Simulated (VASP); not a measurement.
Set up this calculation in VASP 6.6.1, as the native input.

```
Task                   : single point
Functional             : PBE
Potentials or basis    : VASP PAW PBE potentials, release 64 (Ga_d, P)
Cutoff                 : 500 eV
k mesh                 : 8 × 8 × 8
Occupations            : gaussian, width 0.02 eV
Spin                   : no spin polarisation
Dipole correction      : no
Further INCAR settings : ALGO = Normal; EDIFF = 1e-06; NBANDS = 16; ISYM = 0
```

The structure of GaP lies in POSCAR:

```
GaP
1.0
    0.0000000000      2.7525584771      2.7525584771
    2.7525584771      0.0000000000      2.7525584771
    2.7525584771      2.7525584771      0.0000000000
Ga P
1 1
Direct
    0.0000000000      0.0000000000      0.0000000000
    0.7500000000      0.7500000000      0.7500000000
```

One way to write it, as run:

INCAR

```
SYSTEM = GaP
ALGO = Normal
EDIFF = 1E-6
ENCUT = 500
GGA = PE
GGA_COMPAT = .False.
ISIF = 2
ISMEAR = 0
ISYM = 0
LASPH = .True.
LCHARG = .False.
LREAL = .False.
LWAVE = .False.
NBANDS = 16
NELM = 120
PREC = Accurate
SIGMA = 0.02
```

KPOINTS

```
k-points
0
Gamma
  8 8 8
  0 0 0
```

Potentials or basis: VASP PAW PBE potentials, release 64 (Ga_d, P).

Launch:

```sh
$ cat potpaw_PBE.64/Ga_d/POTCAR potpaw_PBE.64/P/POTCAR > POTCAR
$ mpirun -np 1 vasp_std > vasp.out
```

Results of the run:

```
Pressure               : 0.0 GPa
Band gap on the k mesh : 1.58 eV
```

It took 62 s on 1 thread of Intel(R) Xeon(R) Processor (Emerald Rapids) (shared host), peak memory 0.28 GiB.
